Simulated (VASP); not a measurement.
# Os (P6_3/mmc) in VASP: notebook, part 2 of 2

VASP 6.6.1.

## Step 3: Relaxation of cell and atoms, PBEsol

This run uses another cell than the first one, of 13.98 Å³/atom.

INCAR reads:

```
SYSTEM = Os
  PREC = Accurate
  ENCUT = 600
  EDIFF = 1E-7
  ISMEAR = -1
  SIGMA = 0.05
  LREAL = .False.
  LASPH = .True.
  NELM = 60
  ALGO = Normal
  ISIF = 3
  LWAVE = .False.
  LCHARG = .False.
  GGA = PS
  IBRION = 2
  NSW = 80
  EDIFFG = -0.02
```

KPOINTS reads:

```
regular mesh
0
Gamma
  18 18 10
  0 0 0
```

POSCAR reads:

```
Os
1.0
    2.7341000000      0.0000000000      0.0000000000
   -1.3670500000      2.3678000000      0.0000000000
    0.0000000000      0.0000000000      4.3197000000
Os
2
Direct
    0.3333333333      0.6666666667      0.2500000000
    0.6666666667      0.3333333333      0.7500000000
```

Potentials or basis: VASP PAW PBE potentials, release 64 (Os).

Run with:

```console
> cat potpaw_PBE.64/Os/POTCAR > POTCAR
> mpirun -np 1 vasp_std > vasp.out
```

OUTCAR:

```text
SYSTEM = Os
   PREC = Accurate
   ENCUT = 600
   EDIFF = 1E-7
   ISMEAR = -1
   LREAL = .False.
   LASPH = .True.
   NELM = 60
   ISIF = 3
   GGA = PS
   IBRION = 2
   NSW = 80
   EDIFFG = -0.02

 ion  position               nearest neighbor table
   1  0.333  0.667  0.250-   2 2.68   2 2.68   2 2.68   2 2.68   2 2.68   2 2.68
   2  0.667  0.333  0.750-   1 2.68   1 2.68   1 2.68   1 2.68   1 2.68   1 2.68

  LATTYP: Found a hexagonal cell.
 ALAT       =     2.7341000000
 C/A-ratio  =     1.5799348963

  Lattice vectors:

 A1 = (   2.7341000000,   0.0000000000,   0.0000000000)
 A2 = (  -1.3670500000,   2.3678000000,   0.0000000000)
 A3 = (   0.0000000000,   0.0000000000,   4.3197000000)

Analysis of symmetry for initial positions (statically):
=====================================================================
 Subroutine PRICEL returns:
 Original cell was already a primitive cell.

 Routine SETGRP: Setting up the symmetry group for a
 hexagonal supercell.

 Subroutine GETGRP returns: Found 24 space group operations
 (whereof 12 operations were pure point group operations)
 out of a pool of 24 trial point group operations.

The static configuration has the point symmetry D_3d.
 The point group associated with its full space group is D_6h.

Analysis of symmetry for dynamics (positions and initial velocities):
=====================================================================
 Subroutine PRICEL returns:
 Original cell was already a primitive cell.

 Routine SETGRP: Setting up the symmetry group for a
 hexagonal supercell.

 Subroutine GETGRP returns: Found 24 space group operations
 (whereof 12 operations were pure point group operations)
 out of a pool of 24 trial point group operations.

The dynamic configuration has the point symmetry D_3d.
 The point group associated with its full space group is D_6h.

[... 128 lines left out ...]
   LRPA    =     F    only Hartree local field effects (RPA)
 conjugate gradient relaxation of ions
 non-spin polarized calculation
  energy-cutoff  :      600.00
  volume of cell :       27.96
 maximum number of plane-waves:       965
 NGX is ok and might be reduce to    24

--------------------------------------- Ionic step        1  -------------------------------------------

 number of electron      16.0000001 magnetization

 Free energy of the ion-electron system (eV)
  ---------------------------------------------------
  ext. energy  EPLUGINS =         0.00000000
  ---------------------------------------------------
  free energy    TOTEN  =       -24.48792538 eV

  energy without entropy =      -24.47618568  energy(sigma->0) =      -24.48205553

------------------------ aborting loop because EDIFF is reached ----------------------------------------

  FORCE on cell =-STRESS in cart. coord.  units (eV):
  Direction    XX          YY          ZZ          XY          YZ          ZX
  --------------------------------------------------------------------------------------
  -------------------------------------------------------------------------------------
  Total       -0.3969031     -0.3969031     -0.3619664     -0.0000000     -0.0000000      0.0000000
  in kB      -22.7395609    -22.7395598    -20.7379503     -0.0000000     -0.0000000      0.0000000
  external PRESSURE =     -22.0723570 kB  Pullay stress =       0.0000000 kB
[... 59 lines left out ...]
--------------------------------------- Ionic step        3  -------------------------------------------

 number of electron      16.0000001 magnetization

 Free energy of the ion-electron system (eV)
  ---------------------------------------------------
  ext. energy  EPLUGINS =         0.00000000
  ---------------------------------------------------
  free energy    TOTEN  =       -24.48891446 eV

  energy without entropy =      -24.47725429  energy(sigma->0) =      -24.48308437

 E-fermi :   9.3911     XC(G=0): -14.1849

 val. band max:        9.3846729381   @ k =   0.0000   0.0000   0.0000
 cond. band min:       9.3956044277   @ k =   0.4444   0.1111   0.4000
 fundamental gap:      0.0109314896
 Fermi energy:         9.3911385875

 k-point     1 :       0.0000    0.0000    0.0000
  band No.  band energies     occupation
      1      -1.6547      2.00000
      2       1.5119      2.00000
      3       6.2954      2.00000
      4       6.2954      2.00000
      5       6.5533      2.00000
      6       7.1484      2.00000
      7       7.1484      2.00000
      8       7.8147      2.00000
      9       7.8147      2.00000
     10       9.3847      1.06457
     11      11.0979      0.00000
     12      11.0979      0.00000
[... 331 lines left out ...]
 k-point    24 :       0.3889    0.1111    0.0000
  band No.  band energies     occupation
      1       2.5016      2.00000
      2       2.6175      2.00000
      3       2.9536      2.00000
      4       5.7361      2.00000
      5       5.8273      2.00000
      6       6.7354      2.00000
      7       7.4403      2.00000
      8      10.9924      0.00000
      9      11.4311      0.00000
     10      11.9262      0.00000
     11      13.3355      0.00000
     12      16.3669      0.00000

 [... further k-points ...]
[... 5 lines left out ...]
  --------------------------------------------------------------------------------------
  -------------------------------------------------------------------------------------
  Total       -0.0169850     -0.0169850      0.0296220     -0.0000000     -0.0000000      0.0000000
  in kB       -0.9780179     -0.9780179      1.7056697     -0.0000000     -0.0000000      0.0000000
  external PRESSURE =      -0.0834554 kB  Pullay stress =       0.0000000 kB
[... 17 lines left out ...]
  FREE ENERGIE OF THE ION-ELECTRON SYSTEM (eV)
  ---------------------------------------------------
  free  energy   TOTEN  =       -24.4889144552 eV

  energy  without entropy=      -24.4772542906  energy(sigma->0) =      -24.48308437

 reached required accuracy - stopping structural energy minimisation
```

OSZICAR:

```text
N       E                     dE             d eps       ncg     rms          rms(c)
DAV:   1     0.119351784631E+03    0.11935E+03   -0.83566E+03  5328   0.144E+03
DAV:   2    -0.170750513034E+02   -0.13643E+03   -0.12361E+03  5516   0.424E+02
DAV:   3    -0.257781851135E+02   -0.87031E+01   -0.77999E+01  6820   0.858E+01
[... 24 lines left out ...]
DAV:   3    -0.244887807564E+02    0.47328E-02   -0.16655E-02  6700   0.133E+00    0.106E-01
DAV:   4    -0.244888791099E+02   -0.98354E-04   -0.35250E-04  5368   0.148E-01    0.364E-02
DAV:   5    -0.244889107106E+02   -0.31601E-04   -0.38249E-05  6248   0.565E-02    0.871E-03
DAV:   6    -0.244889142502E+02   -0.35395E-05   -0.61862E-06  5816   0.262E-02    0.503E-03
DAV:   7    -0.244889144948E+02   -0.24467E-06   -0.32583E-07  5236   0.515E-03    0.880E-04
DAV:   8    -0.244889144552E+02    0.39618E-07   -0.12039E-08  2728   0.106E-03
   3 F= -.24488914E+02 E0= -.24483084E+02  d E =-.989080E-03
```

Wall time 83 s (1 thread of AMD EPYC 9R45 (Zen 5), shared host); peak memory 0.2 GiB.

Results:

```yaml
Free_energy: -24.4889 eV
Relaxed_volume: 13.91 Å³/atom
Relaxed_cell: a = 2.729 Å, b = 2.729 Å, c = 4.313 Å, α = 90.00°, β = 90.00°, γ = 120.00°
Space_group_after_relaxing_to_0.1_Å: P6_3/mmc (No. 194)
Energy_gained_by_relaxing: 0.5 meV/atom
Ionic_steps: 3
Pressure_after_relaxing: 0.0 GPa
Band_gap_on_the_k_mesh: zero (bands 8 and 9 overlap by 3.98 eV)
```

Step by step:
```csv
step,energy change (eV),largest force (eV/Å),pressure (GPa),volume (Å³)
1,0.0000,0.0000,-2.21,27.96
2,0.0197,0.0000,10.75,27.19
3,-0.0010,0.0000,-0.01,27.82
```

Final structure:
```cif
data_structure
_symmetry_space_group_name_H-M 'P 1'
_symmetry_Int_Tables_number 1
_cell_length_a 2.7294
_cell_length_b 2.7294
_cell_length_c 4.3129
_cell_angle_alpha 90.000
_cell_angle_beta 90.000
_cell_angle_gamma 120.000
_cell_volume 27.82
loop_
_atom_site_label
_atom_site_type_symbol
_atom_site_fract_x
_atom_site_fract_y
_atom_site_fract_z
_atom_site_occupancy
Os1 Os 0.33333 0.66667 0.25000 1
Os2 Os 0.66667 0.33333 0.75000 1
```

Caveat: the PAW data sets were made with another functional, which shifts forces and pressure a little; spin-orbit coupling is left out, which moves the levels of the heavy elements.
